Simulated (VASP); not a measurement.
# Ta2N in VASP: further runs

Ta2N is run at these levels: PBE+D3(BJ); tasks: single point.

Everything below comes from runs of VASP 6.6.1. Logs are shortened: lines on timing, memory, paths and dates and some standing lists are left out, and cuts for length are marked.

## 1. The cell of the first run

The cell holds a slab with vacuum, 3 atoms: a = 3.072 Å, b = 3.072 Å, c = 30.000 Å, α = 90.00°, β = 90.00°, γ = 120.00°.

## 2. Single point, PBE+D3(BJ)

File INCAR:

```
  PREC = Accurate
  ENCUT = 520
  EDIFF = 1E-6
  ISMEAR = 0
  SIGMA = 0.1
  LREAL = False
  LASPH = True
  NELM = 120
  ALGO = Normal
  ISIF = 2
  LWAVE = False
  LCHARG = False
  LDIPOL = True
  IDIPOL = 3
  DIPOL = 0.5 0.5 0.500
  GGA = PE
  IVDW = 12
  NBANDS = 20
  GGA_COMPAT = False
  NELMDL = -8
```

File KPOINTS:

```
Automatic mesh
0
Gamma
  9 9 1
```

File POSCAR:

```
Ta2N
1.0
    3.0721827206      0.0000000000      0.0000000000
   -1.5360913603      2.6605882811      0.0000000000
    0.0000000000      0.0000000000     30.0000000000
Ta N
2 1
Direct
    0.3333333333      0.6666666667      0.5392262027
    0.6666666667      0.3333333333      0.4607737973
    0.0000000000      0.0000000000      0.5000000000
```

Potentials or basis: VASP PAW PBE potentials, release 64 (Ta_pv, N).

Launch:

```
$ cat potpaw_PBE.64/Ta_pv/POTCAR potpaw_PBE.64/N/POTCAR > POTCAR
$ mpirun -np 1 vasp_std > vasp.out
```

OUTCAR:

```text
PREC = Accurate
   ENCUT = 520
   EDIFF = 1E-6
   ISMEAR = 0
   LREAL = False
   LASPH = True
   NELM = 120
   ISIF = 2
   GGA = PE
   IVDW = 12
   NELMDL = -8
 IVDW          = 12

 ion  position               nearest neighbor table
   1  0.333  0.667  0.539-   3 2.13   3 2.13   3 2.13   2 2.95   2 2.95   2 2.95
   2  0.667  0.333  0.461-   3 2.13   3 2.13   3 2.13   1 2.95   1 2.95   1 2.95
   3  0.000  0.000  0.500-   1 2.13   2 2.13   1 2.13   2 2.13   2 2.13   1 2.13

  LATTYP: Found a hexagonal cell.
 ALAT       =     3.0721827206
 C/A-ratio  =     9.7650441814

  Lattice vectors:

 A1 = (   3.0721827206,   0.0000000000,   0.0000000000)
 A2 = (  -1.5360913603,   2.6605882811,   0.0000000000)
 A3 = (   0.0000000000,   0.0000000000,  30.0000000000)

Analysis of symmetry for initial positions (statically):
=====================================================================
 Subroutine PRICEL returns:
 Original cell was already a primitive cell.

 Routine SETGRP: Setting up the symmetry group for a
 hexagonal supercell.

 Subroutine GETGRP returns: Found 12 space group operations
 (whereof 12 operations were pure point group operations)
 out of a pool of 24 trial point group operations.

The static configuration has the point symmetry D_3d.

Analysis of symmetry for dynamics (positions and initial velocities):
=====================================================================
 Subroutine PRICEL returns:
 Original cell was already a primitive cell.

 Routine SETGRP: Setting up the symmetry group for a
 hexagonal supercell.

 Subroutine GETGRP returns: Found 12 space group operations
 (whereof 12 operations were pure point group operations)
 out of a pool of 24 trial point group operations.

The dynamic configuration has the point symmetry D_3d.

 Subroutine INISYM returns: Found 12 space group operations
 (whereof 12 operations are pure point group operations),
 and found     1 'primitive' translations

----------------------------------------------------------------------------------------

                                     Primitive cell

  volume of cell :     245.2144

  direct lattice vectors                    reciprocal lattice vectors
     3.072182721  0.000000000  0.000000000     0.325501473  0.187928363  0.000000000
    -1.536091360  2.660588281  0.000000000     0.000000000  0.375856726  0.000000000
     0.000000000  0.000000000 30.000000000     0.000000000  0.000000000  0.033333333

  length of vectors
     3.072182721  3.072182721 30.000000000     0.375856726  0.375856726  0.033333333

  position of ions in fractional coordinates (direct lattice)
     0.333333333  0.666666667  0.539226203
     0.666666667  0.333333333  0.460773797
     0.000000000  0.000000000  0.500000000

  ion indices of the primitive-cell ions
   primitive index   ion index
                 1           1
                 2           2
                 3           3

----------------------------------------------------------------------------------------

 KPOINTS: Automatic mesh

Automatic generation of k-mesh.
 Grid dimensions read from file:
 generate k-points for:    9    9    1

 Generating k-lattice:

  Cartesian coordinates                     Fractional coordinates (reciprocal lattice)
     0.036166830  0.020880929  0.000000000     0.111111111  0.000000000  0.000000000
     0.000000000  0.041761858  0.000000000     0.000000000  0.111111111  0.000000000
     0.000000000  0.000000000  0.033333333     0.000000000  0.000000000  1.000000000

  Length of vectors
     0.041761858  0.041761858  0.033333333

  Shift w.r.t. Gamma in fractional coordinates (k-lattice)
     0.000000000  0.000000000  0.000000000

 Subroutine IBZKPT returns following result:
 ===========================================

 Found     12 irreducible k-points:

 Following reciprocal coordinates:
            Coordinates               Weight
  0.000000  0.000000  0.000000      1.000000
  0.111111  0.000000  0.000000      6.000000
  0.222222  0.000000  0.000000      6.000000
  0.333333  0.000000  0.000000      6.000000
  0.444444  0.000000  0.000000      6.000000
  0.111111  0.111111  0.000000      6.000000
  0.222222  0.111111  0.000000     12.000000
  0.333333  0.111111  0.000000     12.000000
  0.444444  0.111111  0.000000      6.000000
  0.222222  0.222222  0.000000      6.000000
  0.333333  0.222222  0.000000     12.000000
  0.333333  0.333333  0.000000      2.000000
   k-points           NKPTS =     12   k-points in BZ     NKDIM =     12   number of bands    NBANDS=     20
   number of dos      NEDOS =    301   number of ions     NIONS =      3
   total plane-waves  NPLWV = 129024
   dimension x,y,z NGX =    24 NGY =   24 NGZ =  224
   dimension x,y,z NGXF=    48 NGYF=   48 NGZF=  448
   ions per type =               2   1
   NGX,Y,Z   is equivalent  to a cutoff of  12.99, 12.99, 12.41 a.u.
   NGXF,Y,Z  is equivalent  to a cutoff of  25.97, 25.97, 24.83 a.u.
 SYSTEM =  unknown system
   PREC   = accura    normal or accurate (medium, high low for compatibility)
   ISTART =      0    job   : 0-new  1-cont  2-samecut
   ICHARG =      2    charge: 1-file 2-atom 10-const
   ISPIN  =      1    spin polarized calculation?
   LNONCOLLINEAR =      F non collinear calculations
   LSORBIT =      F    spin-orbit coupling
   LASPH  =      T    aspherical Exc in radial PAW
   ENCUT  =  520.0 eV  38.22 Ry    6.18 a.u.   5.71  5.71 55.78*2*pi/ulx,y,z
   NELM   =    120;   NELMIN=  2; NELMDL= -8     # of ELM steps
   EDIFF  = 0.1E-05   stopping-criterion for ELM
   LREAL  =      F    real-space projection
   EDIFFG = 0.1E-04   stopping-criterion for IOM
   NSW    =      0    number of steps for IOM
   IBRION =     -1    ionic relax: 0-MD 1-quasi-New 2-CG
   NFREE  =      0    steps in history (QN), initial steepest desc. (CG)
   ISIF   =      2    stress and relaxation
   ISYM   =      2    0-nonsym 1-usesym 2-fastsym
   POTIM  = 0.5000    time-step for ionic-motion
   TEBEG  =    0.0;   TEEND  =   0.0 temperature during run
   PSTRESS=    0.0 pullay stress
   NELECT =      27.0000    total number of electrons
   NUPDOWN=      -1.0000    fix difference up-down
   EMIN   =  10.00;   EMAX   =-10.00  energy-range for DOS
   EFERMI =   0.00;   METHOD = LEGACY
   ISMEAR =     0;   SIGMA  =   0.10  broadening in eV -4-tet -1-fermi 0-gaus
   EFERMI_NEDOS =   21; number of points for ismear=-14 and -15
   IALGO  =     38    algorithm
   IMIX   =      4    mixing-type and parameters
     AMIX     =   0.40;   BMIX     =  1.00
     AMIX_MAG =   1.60;   BMIX_MAG =  1.00
  volume/ion in A,a.u.               =      81.74       551.60
  Fermi-wavevector in a.u.,A,eV,Ry     =   0.784659  1.482790  8.376960  0.615689
  Thomas-Fermi vector in A             =   1.888836
   LORBIT       =      0    0 simple, 1 ext, 2 COOP (PROOUT), +10 PAW based schemes
   GGA     = PE    functional components
   LHFCALC =     F    Hartree Fock is set to
   AEXX    =    0.0000 exact exchange contribution
   IVDW    =    12    specifies the selected vdW correction
   LEPSILON=     F    determine dielectric tensor
   LRPA    =     F    only Hartree local field effects (RPA)
 non-spin polarized calculation
 Gauss-broadening in eV      SIGMA  =   0.10
  energy-cutoff  :      520.00
  volume of cell :      245.21
 maximum number of plane-waves:      6627
 NGX is ok and might be reduce to    24
   NGX = 11   NGY = 11   NGZ =111

 number of electron      27.0000003 magnetization

 dipolmoment           0.000000      0.000000      0.000000 electrons x Angstroem

 Free energy of the ion-electron system (eV)
  ---------------------------------------------------
  ext. energy  EPLUGINS =         0.00000000
  ---------------------------------------------------
  free energy    TOTEN  =       -31.31787581 eV

  energy without entropy =      -31.31182818  energy(sigma->0) =      -31.31485200

 E-fermi :  -2.6887     XC(G=0):  -2.7869

 val. band max:       -3.0195960193   @ k =   0.2222   0.1111   0.0000
 cond. band min:      -2.6514420397   @ k =   0.2222   0.0000   0.0000
 fundamental gap:      0.3681539795
 Fermi energy:        -2.6886897620

 k-point     1 :       0.0000    0.0000    0.0000
  band No.  band energies     occupation
      1     -38.4971      2.00000
      2     -37.7983      2.00000
      3     -37.5889      2.00000
      4     -37.5889      2.00000
      5     -37.5081      2.00000
      6     -37.5081      2.00000
[... 12 lines left out ...]
     19      -0.3439      0.00000
     20      -0.3439      0.00000

 k-point     2 :       0.1111    0.0000    0.0000
  band No.  band energies     occupation
      1     -38.4751      2.00000
      2     -37.8209      2.00000
      3     -37.6547      2.00000
      4     -37.6170      2.00000
      5     -37.5769      2.00000
      6     -37.5160      2.00000
[... 12 lines left out ...]
     19       0.0992      0.00000
     20       0.3002      0.00000

 k-point     3 :       0.2222    0.0000    0.0000
  band No.  band energies     occupation
      1     -38.4226      2.00000
      2     -37.9531      2.00000
      3     -37.7580      2.00000
      4     -37.7264      2.00000
      5     -37.6815      2.00000
      6     -37.5421      2.00000
[... 12 lines left out ...]
     19       0.6031      0.00000
     20       1.5222      0.00000

 k-point     4 :       0.3333    0.0000    0.0000
  band No.  band energies     occupation
      1     -38.3822      2.00000
      2     -38.1643      2.00000
      3     -37.8907      2.00000
      4     -37.7844      2.00000
      5     -37.7491      2.00000
      6     -37.5766      2.00000
[... 153 lines left out ...]
 k-point    11 :       0.3333    0.2222    0.0000
  band No.  band energies     occupation
      1     -38.3139      2.00000
      2     -38.2212      2.00000
      3     -38.0506      2.00000
      4     -37.8885      2.00000
      5     -37.7778      2.00000
      6     -37.7362      2.00000
[... 12 lines left out ...]
     19       2.1571      0.00000
     20       2.9974      0.00000

 k-point    12 :       0.3333    0.3333    0.0000
  band No.  band energies     occupation
      1     -38.1992      2.00000
      2     -38.1982      2.00000
      3     -38.1982      2.00000
      4     -37.8986      2.00000
      5     -37.7891      2.00000
      6     -37.7891      2.00000
[... 12 lines left out ...]
     19       2.5261      0.00000
     20       3.5781      0.00000

------------------------ aborting loop because EDIFF is reached ----------------------------------------

 vacuum level on the upper side and lower side of the slab       (xc-potential included)        -0.008        -0.008

 Edisp (eV)   -0.86003

 E8    (eV) :    -0.4373

  FORCE on cell =-STRESS in cart. coord.  units (eV):
  Direction    XX          YY          ZZ          XY          YZ          ZX
  --------------------------------------------------------------------------------------
  -------------------------------------------------------------------------------------
  Total       0.13352     0.13352     0.10033     0.00000     0.00000     0.00000
  in kB       0.87241     0.87241     0.65555     0.00000     0.00000     0.00000
  external pressure =        0.80 kB  Pullay stress =        0.00 kB

 VOLUME and BASIS-vectors are now :
 -----------------------------------------------------------------------------
  energy-cutoff  :      520.00
  volume of cell :      245.21
      direct lattice vectors                 reciprocal lattice vectors
     3.072182721  0.000000000  0.000000000     0.325501473  0.187928363  0.000000000
    -1.536091360  2.660588281  0.000000000     0.000000000  0.375856726  0.000000000
     0.000000000  0.000000000 30.000000000     0.000000000  0.000000000  0.033333333

 POSITION                                       TOTAL-FORCE (eV/Angst)
 -----------------------------------------------------------------------------------
     -0.00000      1.77373     16.17679         0.000000      0.000000      0.054014
      1.53609      0.88686     13.82321        -0.000000     -0.000000     -0.054014
      0.00000      0.00000     15.00000        -0.000000      0.000000      0.000000
 -----------------------------------------------------------------------------------
    total drift:                               -0.000000      0.000000     -0.000000

  FREE ENERGIE OF THE ION-ELECTRON SYSTEM (eV)
  ---------------------------------------------------
  free  energy   TOTEN  =       -32.1779071120 eV

  energy  without entropy=      -32.1718594830  energy(sigma->0) =      -32.17488330

 vacuum level on the upper side and lower side of the slab         2.071         2.071
```

Run time: 57 s. Hardware: 1 thread of Intel Xeon 8481C, shared host; peak memory 0.38 GiB.

Results:

```
Free energy                : -32.1779 eV
Largest force              : 0.054 eV/Å
Band gap on the k mesh     : zero (an odd number of electrons rules out a gap without spin polarisation)
Dispersion energy per atom : -0.287 eV
```

Forces on the atoms (eV/Å):
```
Ta   0.000  0.000  0.054
Ta   0.000  0.000 -0.054
N    0.000  0.000  0.000
```

Caveat: spin-orbit coupling is left out, which moves the levels of the heavy elements.

## 3. Single point, PBE+D3(BJ)

This run uses another cell than the first one.

File INCAR:

```
PREC = Accurate ; ENCUT = 520
EDIFF = 1E-6 ; ISMEAR = 0
SIGMA = 0.1 ; LREAL = F
LASPH = T ; NELM = 120
ALGO = Normal ; ISIF = 2
LWAVE = F ; LCHARG = F
LDIPOL = T ; IDIPOL = 3
DIPOL = 0.5 0.5 0.500 ; GGA = PE
IVDW = 12 ; NBANDS = 20
GGA_COMPAT = F ; NELMDL = -8
```

KPOINTS is that of step 2.

File POSCAR:

```
Ta2N
1.0
    3.1808000000      0.0000000000      0.0000000000
   -1.5904000000      2.7546536044      0.0000000000
    0.0000000000      0.0000000000     30.0000000000
Ta N
2 1
Direct
    0.3333333333      0.6666666667      0.5427538664
    0.6666666667      0.3333333333      0.4572461336
    0.0000000000      0.0000000000      0.5000000000
```

Potentials or basis: VASP PAW PBE potentials, release 64 (Ta_pv, N).

Launch:

```
$ cat potpaw_PBE.64/Ta_pv/POTCAR potpaw_PBE.64/N/POTCAR > POTCAR
$ mpirun -np 1 vasp_std > vasp.out
```

OUTCAR:

```text
PREC = Accurate
   ENCUT = 520
   EDIFF = 1E-6
   ISMEAR = 0
   LREAL = F
   LASPH = T
   NELM = 120
   ISIF = 2
   GGA = PE
   IVDW = 12
   NELMDL = -8
 IVDW          = 12

 ion  position               nearest neighbor table
   1  0.333  0.667  0.543-   3 2.24   3 2.24   3 2.24   2 3.15   2 3.15   2 3.15
   2  0.667  0.333  0.457-   3 2.24   3 2.24   3 2.24   1 3.15   1 3.15   1 3.15
   3  0.000  0.000  0.500-   1 2.24   2 2.24   2 2.24   1 2.24   2 2.24   1 2.24

  LATTYP: Found a hexagonal cell.
 ALAT       =     3.1808000000
 C/A-ratio  =     9.4315895372

  Lattice vectors:

 A1 = (   3.1808000000,   0.0000000000,   0.0000000000)
 A2 = (  -1.5904000000,   2.7546536044,   0.0000000000)
 A3 = (   0.0000000000,   0.0000000000,  30.0000000000)

Analysis of symmetry for initial positions (statically):
=====================================================================
 Subroutine PRICEL returns:
 Original cell was already a primitive cell.

 Routine SETGRP: Setting up the symmetry group for a
 hexagonal supercell.

 Subroutine GETGRP returns: Found 12 space group operations
 (whereof 12 operations were pure point group operations)
[... 159 lines left out ...]
 cond. band min:      -2.7769099598   @ k =   0.3333   0.2222   0.0000
 fundamental gap:      0.0873453476
 Fermi energy:        -2.8234981348

 k-point     1 :       0.0000    0.0000    0.0000
  band No.  band energies     occupation
      1     -38.6217      2.00000
      2     -38.2645      2.00000
      3     -37.9604      2.00000
      4     -37.9604      2.00000
      5     -37.9229      2.00000
      6     -37.9229      2.00000
[... 265 lines left out ...]
     19       1.2178      0.00000
     20       2.6890      0.00000

------------------------ aborting loop because EDIFF is reached ----------------------------------------

 vacuum level on the upper side and lower side of the slab       (xc-potential included)        -0.009        -0.009

 Edisp (eV)   -0.78476

 E8    (eV) :    -0.3979

  FORCE on cell =-STRESS in cart. coord.  units (eV):
  Direction    XX          YY          ZZ          XY          YZ          ZX
  --------------------------------------------------------------------------------------
  -------------------------------------------------------------------------------------
  Total      -8.44378    -8.44378    -6.33876     0.00000     0.00000     0.00000
  in kB     -51.46632   -51.46632   -38.63582     0.00000     0.00000     0.00000
  external pressure =      -47.19 kB  Pullay stress =        0.00 kB

 VOLUME and BASIS-vectors are now :
 -----------------------------------------------------------------------------
  energy-cutoff  :      520.00
  volume of cell :      262.86
      direct lattice vectors                 reciprocal lattice vectors
     3.180800000  0.000000000  0.000000000     0.314386318  0.181511025  0.000000000
    -1.590400000  2.754653604  0.000000000     0.000000000  0.363022051  0.000000000
     0.000000000  0.000000000 30.000000000     0.000000000  0.000000000  0.033333333

 POSITION                                       TOTAL-FORCE (eV/Angst)
 -----------------------------------------------------------------------------------
     -0.00000      1.83644     16.28262        -0.000000      0.000000     -2.461557
      1.59040      0.91822     13.71738        -0.000000     -0.000000      2.461557
      0.00000      0.00000     15.00000         0.000000      0.000000      0.000000
 -----------------------------------------------------------------------------------
    total drift:                               -0.000000      0.000000     -0.000000

  FREE ENERGIE OF THE ION-ELECTRON SYSTEM (eV)
  ---------------------------------------------------
  free  energy   TOTEN  =       -31.5813963788 eV

  energy  without entropy=      -31.5669443651  energy(sigma->0) =      -31.57417037

 vacuum level on the upper side and lower side of the slab         1.975         1.975
```

OSZICAR:

```text
N       E                     dE             d eps       ncg     rms          rms(c)
DAV:   1     0.171766139539E+03    0.17177E+03   -0.13285E+04   608   0.100E+03
DAV:   2    -0.172220102812E+02   -0.18899E+03   -0.18605E+03   688   0.238E+02
DAV:   3    -0.340579835841E+02   -0.16836E+02   -0.16499E+02   588   0.646E+01
[... 17 lines left out ...]
DAV:  21    -0.307966172797E+02   -0.16496E-04   -0.59763E-07   412   0.205E-03    0.484E-04
DAV:  22    -0.307966245261E+02   -0.72464E-05   -0.18063E-07   380   0.103E-03    0.265E-04
DAV:  23    -0.307966281520E+02   -0.36259E-05   -0.17816E-07   396   0.799E-04    0.203E-04
DAV:  24    -0.307966313548E+02   -0.32028E-05   -0.95390E-08   328   0.786E-04    0.156E-04
DAV:  25    -0.307966320081E+02   -0.65328E-06   -0.19552E-08   288   0.382E-04
   1 F= -.31581396E+02 E0= -.31574170E+02  d E =-.144520E-01
```

stdout:

```text
POSCAR found type information on POSCAR TaN
 POSCAR found :  2 types and       3 ions
 scaLAPACK will be used
 LDA part: xc-table for (Slater+PW92), standard interpolation
 POSCAR, INCAR and KPOINTS ok, starting setup
 FFT: planning ... GRIDC
 FFT: planning ... GRID_SOFT
 FFT: planning ... GRID
 WAVECAR not read
 entering main loop
```

Wall time 88 s (1 thread of Intel Xeon 8481C, shared host); peak memory 0.38 GiB.

Results:

```yaml
Free_energy: -31.5814 eV
Largest_force: 2.462 eV/Å
Band_gap_on_the_k_mesh: zero (an odd number of electrons rules out a gap without spin polarisation)
Dispersion_energy_per_atom: -0.262 eV
```

Forces on the atoms (eV/Å):
```
Ta   0.000  0.000 -2.462
Ta   0.000  0.000  2.462
N    0.000  0.000  0.000
```

Caveat: spin-orbit coupling is left out, which moves the levels of the heavy elements.

The gap in the log of VASP goes by the Fermi energy; the results here count the filled bands.